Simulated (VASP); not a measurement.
# CmSe (R-3m) in VASP: single point with PBEsol

Aim: the single point of CmSe with PBEsol.

All numbers are computed with VASP 6.6.1; they aren't measurements. Logs are shortened: lines on timing, memory, paths and dates and some standing lists are left out, and cuts for length are marked.

## 1. The cell of the first run

The typed cell holds 2 atoms: a = 4.077 Å, b = 4.077 Å, c = 4.077 Å, α = 59.97°, β = 59.97°, γ = 59.97°.

## 2. Single point, PBEsol, collinear spin

INCAR

```
PREC = Accurate ; ENCUT = 520
EDIFF = 1E-6 ; ISMEAR = 0
SIGMA = 0.05 ; LREAL = False
LASPH = True ; NELM = 150
ALGO = Normal ; ISIF = 2
LWAVE = False ; LCHARG = False
ISPIN = 2 ; MAGMOM = 7.02 0
LORBIT = 11 ; LMAXMIX = 6
GGA = PS ; NBANDS = 23
```

KPOINTS

```
regular mesh
0
Gamma
  10 10 10
```

POSCAR

```
CmSe
1.0
    2.0377533432      1.1764974412      3.3295465771
   -2.0377533432      1.1764974412      3.3295465771
    0.0000000000     -2.3529948825      3.3295465770
Cm Se
1 1
Direct
    0.5000000000      0.5000000000      0.5000000000
    0.0000000000      0.0000000000      0.0000000000
```

Potentials or basis: VASP PAW PBE potentials, release 64 (Cm, Se).

Command:

```bash
$ cat potpaw_PBE.64/Cm/POTCAR potpaw_PBE.64/Se/POTCAR > POTCAR
$ mpirun -np 1 vasp_std > vasp.out
```

OUTCAR:

```text
PREC = Accurate
   ENCUT = 520
   EDIFF = 1E-6
   ISMEAR = 0
   LREAL = False
   LASPH = True
   NELM = 150
   ISIF = 2
   ISPIN = 2
   LORBIT = 11
   GGA = PS

 ion  position               nearest neighbor table
   1  0.500  0.500  0.500-   2 2.88   2 2.88   2 2.88   2 2.88   2 2.88   2 2.88
   2  0.000  0.000  0.000-   1 2.88   1 2.88   1 2.88   1 2.88   1 2.88   1 2.88

  LATTYP: Found a trigonal (rhomboedric) cell.
 ALAT       =     4.0770657741
 COS(alpha) =     0.5003823312

  Lattice vectors:

 A1 = (   2.0377533432,   1.1764974412,   3.3295465771)
 A2 = (  -2.0377533432,   1.1764974412,   3.3295465771)
 A3 = (   0.0000000000,  -2.3529948825,   3.3295465770)

Analysis of symmetry for initial positions (statically):
=====================================================================
 Subroutine PRICEL returns:
 Original cell was already a primitive cell.

 Routine SETGRP: Setting up the symmetry group for a
 trigonal (rhombohedral) supercell.

 Subroutine GETGRP returns: Found 12 space group operations
 (whereof 12 operations were pure point group operations)
 out of a pool of 12 trial point group operations.

The static configuration has the point symmetry D_3d.

Analysis of symmetry for dynamics (positions and initial velocities):
=====================================================================
 Subroutine PRICEL returns:
 Original cell was already a primitive cell.

 Routine SETGRP: Setting up the symmetry group for a
 trigonal (rhombohedral) supercell.

 Subroutine GETGRP returns: Found 12 space group operations
 (whereof 12 operations were pure point group operations)
 out of a pool of 12 trial point group operations.

The dynamic configuration has the point symmetry D_3d.

Analysis of structural, dynamic, and magnetic symmetry:
=====================================================================
 Subroutine PRICEL returns:
 Original cell was already a primitive cell.

 Routine SETGRP: Setting up the symmetry group for a
 trigonal (rhombohedral) supercell.

 Subroutine GETGRP returns: Found 12 space group operations
 (whereof 12 operations were pure point group operations)
 out of a pool of 12 trial point group operations.

The overall configuration has the point symmetry D_3d.

 Subroutine INISYM returns: Found 12 space group operations
 (whereof 12 operations are pure point group operations),
 and found     1 'primitive' translations

[... 115 lines left out ...]
  volume/ion in A,a.u.               =      23.95       161.60
  Fermi-wavevector in a.u.,A,eV,Ry     =   1.300326  2.457260 23.005381  1.690848
  Thomas-Fermi vector in A             =   2.431532
   LORBIT       =     11    0 simple, 1 ext, 2 COOP (PROOUT), +10 PAW based schemes
   GGA     = PS    functional components
   LHFCALC =     F    Hartree Fock is set to
   AEXX    =    0.0000 exact exchange contribution
   IVDW    =     0    specifies the selected vdW correction
   LEPSILON=     F    determine dielectric tensor
   LRPA    =     F    only Hartree local field effects (RPA)
 spin polarized calculation
 Gauss-broadening in eV      SIGMA  =   0.05
  energy-cutoff  :      520.00
  volume of cell :       47.89
 maximum number of plane-waves:      1308
   NGX = 15   NGY = 15   NGZ = 15

 number of electron      24.0000000 magnetization       6.6214761

 Free energy of the ion-electron system (eV)
  ---------------------------------------------------
  ext. energy  EPLUGINS =         0.00000000
  ---------------------------------------------------
  free energy    TOTEN  =       -25.30537617 eV

  energy without entropy =      -25.30259792  energy(sigma->0) =      -25.30398705

 E-fermi :   9.2254     XC(G=0): -11.0957

 val. band max:        9.2132818274   @ k =   0.4000   0.2000   0.2000
 cond. band min:       9.2323026324   @ k =  -0.3000   0.1000   0.0000
 fundamental gap:      0.0190208050
 Fermi energy:         9.2253586625

 spin component 1

 k-point     1 :       0.0000    0.0000    0.0000
  band No.  band energies     occupation
      1     -42.9363      1.00000
      2     -12.7810      1.00000
      3     -12.7803      1.00000
      4     -12.7803      1.00000
      5      -5.7328      1.00000
      6       5.0846      1.00000
[... 613 lines left out ...]
     22      17.4634      0.00000
     23      18.7155      0.00000

 [... further k-points ...]

 spin component 2

 k-point     1 :       0.0000    0.0000    0.0000
  band No.  band energies     occupation
      1     -39.4346      1.00000
      2     -10.2524      1.00000
      3     -10.2516      1.00000
      4     -10.2516      1.00000
      5      -5.6870      1.00000
      6       6.0782      1.00000
[... 613 lines left out ...]
     22      18.1344      0.00000
     23      19.1339      0.00000

 [... further k-points ...]

------------------------ aborting loop because EDIFF is reached ----------------------------------------

  FORCE on cell =-STRESS in cart. coord.  units (eV):
  Direction    XX          YY          ZZ          XY          YZ          ZX
  --------------------------------------------------------------------------------------
  -------------------------------------------------------------------------------------
  Total       -0.1962378     -0.1962378     -0.2030162      0.0000000     -0.0000000      0.0000000
  in kB       -6.5646917     -6.5646917     -6.7914471      0.0000000     -0.0000000      0.0000000
  external PRESSURE =      -6.6402768 kB  Pullay stress =       0.0000000 kB

 VOLUME and BASIS-vectors are now :
 -----------------------------------------------------------------------------
  energy-cutoff  :      520.00
  volume of cell :       47.89
      direct lattice vectors                 reciprocal lattice vectors
     2.037753343  1.176497441  3.329546577     0.245368264  0.141663433  0.100113732
    -2.037753343  1.176497441  3.329546577    -0.245368264  0.141663433  0.100113732
     0.000000000 -2.352994882  3.329546577     0.000000000 -0.283326866  0.100113732

 POSITION                                       TOTAL-FORCE (eV/Angst)
 -----------------------------------------------------------------------------------
      0.00000     -0.00000      4.99432         0.000000     -0.000000     -0.000000
      0.00000      0.00000      0.00000         0.000000      0.000000      0.000000
 -----------------------------------------------------------------------------------
    total drift:                               -0.000000      0.000000      0.000000

  FREE ENERGIE OF THE ION-ELECTRON SYSTEM (eV)
  ---------------------------------------------------
  free  energy   TOTEN  =       -25.3053761681 eV

  energy  without entropy=      -25.3025979232  energy(sigma->0) =      -25.30398705

 total charge

# of ion       s       p       d       f       tot
--------------------------------------------------
    1        2.134   6.238   0.782   7.125  16.278
    2        1.434   2.455   0.056   0.000   3.945
--------------------------------------------------
tot          3.569   8.693   0.837   7.125  20.223

 magnetization (x)

# of ion       s       p       d       f       tot
--------------------------------------------------
    1        0.015  -0.103   0.082   6.475   6.469
    2       -0.005  -0.042   0.004   0.000  -0.042
--------------------------------------------------
tot          0.010  -0.144   0.086   6.475   6.427
```

stdout:

```text
POSCAR found type information on POSCAR CmSe
 POSCAR found :  2 types and       2 ions
 scaLAPACK will be used
 -----------------------------------------------------------------------------
|                                                                             |
|                                                                             |
|     You enforced a specific xc type in the INCAR file but a different       |
|     I HOPE YOU KNOW WHAT YOU ARE DOING!                                     |
|                                                                             |
 -----------------------------------------------------------------------------

 LDA part: xc-table for (Slater+PW92), standard interpolation
 POSCAR, INCAR and KPOINTS ok, starting setup
 FFT: planning ... GRIDC
 FFT: planning ... GRID_SOFT
 FFT: planning ... GRID
 WAVECAR not read
 entering main loop
```

Wall time 4 min (1 thread of Intel Xeon Platinum 8488C (Sapphire Rapids), shared host); peak memory 0.36 GiB.

What came out:

```yaml
Free_energy: -25.3054 eV
Pressure: -0.7 GPa
Net_moment: 6.62 μB per cell
Site_moments: Cm +6.47; Se -0.04 μB
Valence_electrons_inside_the_program's_atomic_spheres: Cm 16.28; Se 3.94
```

Caveat: the magnetic or orbital state may not be the lowest; the PAW data sets were made with another functional, which shifts forces and pressure a little; spin-orbit coupling is left out, which moves the levels of the heavy elements. With open d or f shells a metallic result of PBEsol can be an artefact of self-interaction; +U or a hybrid may open a gap.
